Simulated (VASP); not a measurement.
Write the native input for VASP 6.6.1 that does the following.

```
Task                   : electric field gradients
Functional             : LDA
Potentials or basis    : VASP PAW LDA potentials, release 64 (Rh_pv)
Cutoff                 : 520 eV
k mesh                 : 16 × 16 × 16
Occupations            : fermi-dirac, width 0.05 eV
Spin                   : no spin polarisation
Dipole correction      : no
Further INCAR settings : ALGO = Normal; EDIFF = 1e-08; NBANDS = 14
```

The structure of Rh lies in POSCAR:

```
Rh
1.0
    0.0000000000      1.9152881739      1.9152881739
    1.9152881739      0.0000000000      1.9152881739
    1.9152881739      1.9152881739      0.0000000000
Rh
1
Direct
    0.0000000000      0.0000000000      0.0000000000
```

The input as run:

INCAR

```
SYSTEM = Rh
PREC = Accurate ; ENCUT = 520
EDIFF = 1E-8 ; ISMEAR = -1
SIGMA = 0.05 ; LREAL = .False.
LASPH = .True. ; NELM = 100
ALGO = Normal ; ISIF = 2
LWAVE = .False. ; LCHARG = .False.
GGA = CA ; LEFG = .True.
NBANDS = 14
```

KPOINTS

```
Automatic mesh
0
Gamma
  16 16 16
  0 0 0
```

Potentials or basis: VASP PAW LDA potentials, release 64 (Rh_pv).

Run with:

```sh
$ cat potpaw_LDA.64/Rh_pv/POTCAR > POTCAR
$ mpirun -np 1 vasp_std > vasp.out
```

Results of the run:

```
Pressure : -15.7 GPa
```

Caveat: without QUAD_EFG the Cq values of the log hold for a quadrupole moment of 1 mb, not for the nuclei.

Run time: 17 s on 1 thread of Intel(R) Xeon(R) Platinum 8259CL CPU @ 2.50GHz (Skylake/Cascade Lake), on a shared host, peak memory 0.13 GiB.
